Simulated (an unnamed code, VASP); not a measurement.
# ZnS in VASP and in the unnamed code

```
Zn S
1.0
    -3.81100    0.00000    0.00000
    -1.90550   -3.30042    0.00000
     0.00000    0.00000   12.31800
Zn S
4 4
Cartesian
  -1.9055 -1.1001 11.2680
  -1.9055 -1.1001 5.0340
  -3.8110 -2.2003 1.9170
  -3.8110 -2.2003 8.1510
  -1.9055 -1.1001 1.2000
  -1.9055 -1.1001 7.4340
  -3.8110 -2.2003 4.3170
  -3.8110 -2.2003 10.5510
```

Alike in both runs: task single point; functional r2SCAN; k mesh 7 × 7 × 2; occupations gaussian, width 0.05 eV; no spin polarisation.

|  | VASP | unnamed code |
| --- | --- | --- |
| version | VASP 6.6.1 | unnamed code |
| potentials or method | VASP PAW PBE potentials, release 64 (Zn, S) | scalar-relativistic, plane waves, PAW |
| plane-wave cutoff (eV) | 520 | 500 |
| valence electrons in the cell | 72 | 72 |

The unnamed code gave:

* gap on the k mesh at the Fermi level (eV): 2.83
* least direct gap on the mesh (eV): 2.83
* pressure (GPa): 1.2
* traceless stress, the component that is largest in VASP (GPa): 0.26
* rms of the force components (eV/Å): 0.278

Task: Which values does VASP return?

Result: gap on the k mesh at the Fermi level (eV): 2.84; least direct gap on the mesh (eV): 2.84; pressure (GPa): 1.2; traceless stress, the component that is largest in VASP (GPa): 0.26; rms of the force components (eV/Å): 0.281.

VASP's potentials were made for PBE, not for r2SCAN. Atom by atom the forces differ by 0.008 eV/Å (rms over components).

How long it took:

- unnamed code: 5.5 s of wall time on 2 threads of an Intel Xeon 6975P-C (Granite Rapids), started by `dft run input.yaml --threads 2 --pin off --max-ram 5120MiB --backend cpu --events-out ev --progress --plain --runs-dir out`.

Each time is that of a single run on a host shared with other jobs, which can slow it. A run may also have computed things that aren't shown. The unnamed code was a development build. These times show the scale of the cost.
